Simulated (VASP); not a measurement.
# Fe (Im-3m) in VASP: single point with LDA

Aim: the single point of Fe with LDA.

Program: VASP 6.6.1. These are calculated values, not measurements. Logs are shortened: lines on timing, memory, paths and dates and some standing lists are left out, and cuts for length are marked.

### Step 1. The cell of the first run

Symmetry: Im-3m, No. 229, cubic system. Conventional cell: a = 2.886 Å, b = 2.886 Å, c = 2.886 Å, α = 90.00°, β = 90.00°, γ = 90.00°. Within 3.3 Å of Fe (site symmetry m-3m) lie 14 Fe at 2.50 to 2.89 Å.

### Step 2. Single point, LDA, non-collinear spin, typed start, spin-orbit coupling

Input file INCAR:

```
SYSTEM = Fe
PREC = Accurate
ENCUT = 600
EDIFF = 1E-6
ISMEAR = -1
SIGMA = 0.1
LREAL = .False.
LASPH = .True.
NELM = 200
ALGO = Normal
ISIF = 2
LWAVE = .False.
LCHARG = .False.
MAGMOM = 0 0 3.5
LORBIT = 11
LSORBIT = .True.
GGA_COMPAT = .False.
LORBMOM = .True.
LMAXMIX = 4
NBANDS = 19
```

Input file KPOINTS:

```
Automatic mesh
0
Gamma
  9 9 9
  0 0 0
```

Input file POSCAR:

```
Fe
1.0
   -1.4430000000      1.4430000000      1.4430000000
    1.4430000000     -1.4430000000      1.4430000000
    1.4430000000      1.4430000000     -1.4430000000
Fe
1
Direct
    0.0000000000      0.0000000000      0.0000000000
```

Potentials or basis: VASP PAW LDA potentials, release 64 (Fe).

On the command line:

```
$ cat potpaw_LDA.64/Fe/POTCAR > POTCAR
$ mpirun -np 1 vasp_ncl > vasp.out
```

OUTCAR:

```text
SYSTEM = Fe
   PREC = Accurate
   ENCUT = 600
   EDIFF = 1E-6
   ISMEAR = -1
   LREAL = .False.
   LASPH = .True.
   NELM = 200
   ISIF = 2
   LORBIT = 11
   LSORBIT = .True.

 ion  position               nearest neighbor table
   1  0.000  0.000  0.000-

  LATTYP: Found a body centered cubic cell.
 ALAT       =     2.8860000000

  Lattice vectors:

 A1 = (  -1.4430000000,   1.4430000000,   1.4430000000)
 A2 = (   1.4430000000,  -1.4430000000,   1.4430000000)
 A3 = (   1.4430000000,   1.4430000000,  -1.4430000000)

Analysis of symmetry for initial positions (statically):
=====================================================================
 Subroutine PRICEL returns:
 Original cell was already a primitive cell.

 Routine SETGRP: Setting up the symmetry group for a
 body centered cubic supercell.

 Subroutine GETGRP returns: Found 48 space group operations
 (whereof 48 operations were pure point group operations)
 out of a pool of 48 trial point group operations.

The static configuration has the point symmetry O_h .

Analysis of symmetry for dynamics (positions and initial velocities):
=====================================================================
 Subroutine PRICEL returns:
 Original cell was already a primitive cell.

 Routine SETGRP: Setting up the symmetry group for a
 body centered cubic supercell.

 Subroutine GETGRP returns: Found 48 space group operations
 (whereof 48 operations were pure point group operations)
 out of a pool of 48 trial point group operations.

The dynamic configuration has the point symmetry O_h .

Analysis of structural, dynamic, and magnetic symmetry:
=====================================================================
 Subroutine PRICEL returns:
 Original cell was already a primitive cell.

 Routine SETGRP: Setting up the symmetry group for a
 body centered cubic supercell.

 Subroutine GETGRP returns: Found  8 space group operations
 (whereof  8 operations were pure point group operations)
 out of a pool of 48 trial point group operations.

The overall configuration has the point symmetry C_4h.

 Subroutine INISYM returns: Found  8 space group operations
 (whereof  8 operations are pure point group operations),
 and found     1 'primitive' translations

----------------------------------------------------------------------------------------

                                     Primitive cell

[... 145 lines left out ...]
      1      -3.0913      1.00000
      2      -2.7248      1.00000
      3       2.9090      1.00000
      4       2.9364      1.00000
      5       2.9676      1.00000
      6       4.1629      0.99989
[... 505 lines left out ...]
      6       4.1318      0.99992
[... 11 lines left out ...]
     18      24.8251      0.00000
     19      29.1926      0.00000

 [... further k-points ...]

------------------------ aborting loop because EDIFF is reached ----------------------------------------

  FORCE on cell =-STRESS in cart. coord.  units (eV):
  Direction    XX          YY          ZZ          XY          YZ          ZX
  --------------------------------------------------------------------------------------
  -------------------------------------------------------------------------------------
  Total       -1.9980988     -1.9980988     -1.9975616     -0.0000000     -0.0000000     -0.0000000
  in kB     -266.3597187   -266.3597187   -266.2881108     -0.0000008     -0.0000000     -0.0000000
  external PRESSURE =    -266.3358494 kB  Pullay stress =       0.0000000 kB

 VOLUME and BASIS-vectors are now :
 -----------------------------------------------------------------------------
  energy-cutoff  :      600.00
  volume of cell :       12.02
      direct lattice vectors                 reciprocal lattice vectors
    -1.443000000  1.443000000  1.443000000     0.000000000  0.346500347  0.346500347
     1.443000000 -1.443000000  1.443000000     0.346500347  0.000000000  0.346500347
     1.443000000  1.443000000 -1.443000000     0.346500347  0.346500347  0.000000000

 POSITION                                       TOTAL-FORCE (eV/Angst)
 -----------------------------------------------------------------------------------
      0.00000      0.00000      0.00000         0.000000     -0.000000      0.000000
 -----------------------------------------------------------------------------------
    total drift:                                0.000000      0.000000      0.000000

  FREE ENERGIE OF THE ION-ELECTRON SYSTEM (eV)
  ---------------------------------------------------
  free  energy   TOTEN  =        -9.0958516442 eV

  energy  without entropy=       -9.0594445069  energy(sigma->0) =       -9.07764808

 orbital moment (x)

 # of ion     p       d       tot
 ----------------------------------------
  1        -0.000  -0.000  -0.000
 ----------------------------------------
           -0.000  -0.000  -0.000

 orbital moment (y)

 # of ion     p       d       tot
 ----------------------------------------
  1        -0.000  -0.000  -0.000
 ----------------------------------------
           -0.000  -0.000  -0.000

 orbital moment (z)

 # of ion     p       d       tot
 ----------------------------------------
  1         0.000   0.055   0.055
 ----------------------------------------
            0.000   0.055   0.055

 Spin-Orbit-Coupling matrix elements

 Ion:    1  E_soc:     -0.0132538
 l=   1
     0.0000000    -0.0003092    -0.0002981
    -0.0003092     0.0000000    -0.0003092
    -0.0002981    -0.0003092     0.0000000
 l=   2
     0.0000000    -0.0003796     0.0000000    -0.0003796    -0.0013370
    -0.0003796     0.0000000    -0.0011653    -0.0005003    -0.0003917
     0.0000000    -0.0011653     0.0000000    -0.0011653     0.0000000
    -0.0003796    -0.0005003    -0.0011653     0.0000000    -0.0003917
    -0.0013370    -0.0003917     0.0000000    -0.0003917     0.0000000
 l=   3
     0.0000000     0.0000000     0.0000000     0.0000000     0.0000000     0.0000000     0.0000000
     0.0000000     0.0000000     0.0000000     0.0000000     0.0000000     0.0000000     0.0000000
     0.0000000     0.0000000     0.0000000     0.0000000     0.0000000     0.0000000     0.0000000
     0.0000000     0.0000000     0.0000000     0.0000000     0.0000000     0.0000000     0.0000000
     0.0000000     0.0000000     0.0000000     0.0000000     0.0000000     0.0000000     0.0000000
     0.0000000     0.0000000     0.0000000     0.0000000     0.0000000     0.0000000     0.0000000
     0.0000000     0.0000000     0.0000000     0.0000000     0.0000000     0.0000000     0.0000000

 total charge

# of ion       s       p       d       tot
------------------------------------------
    1        0.466   0.485   6.220   7.171

 magnetization (x)

# of ion       s       p       d       tot
------------------------------------------
    1        0.000   0.000   0.000   0.000

 magnetization (y)

# of ion       s       p       d       tot
------------------------------------------
    1        0.000   0.000   0.000   0.000

 magnetization (z)

# of ion       s       p       d       tot
------------------------------------------
    1       -0.010  -0.031   2.190   2.149
```

Run time: 66 s. Hardware: 1 thread of Intel Xeon 8481C, shared host; peak memory 0.17 GiB.

Results:

- Free energy: -9.0959 eV
- Pressure: -26.6 GPa
- Net moment: 2.17 μB per cell
- Valence electrons inside the program's atomic spheres: Fe 7.17

Moments on the atoms (μB; x, y, z):
```
Fe  0.00 0.00 2.15
```

Caveat: the cell stands under tension.
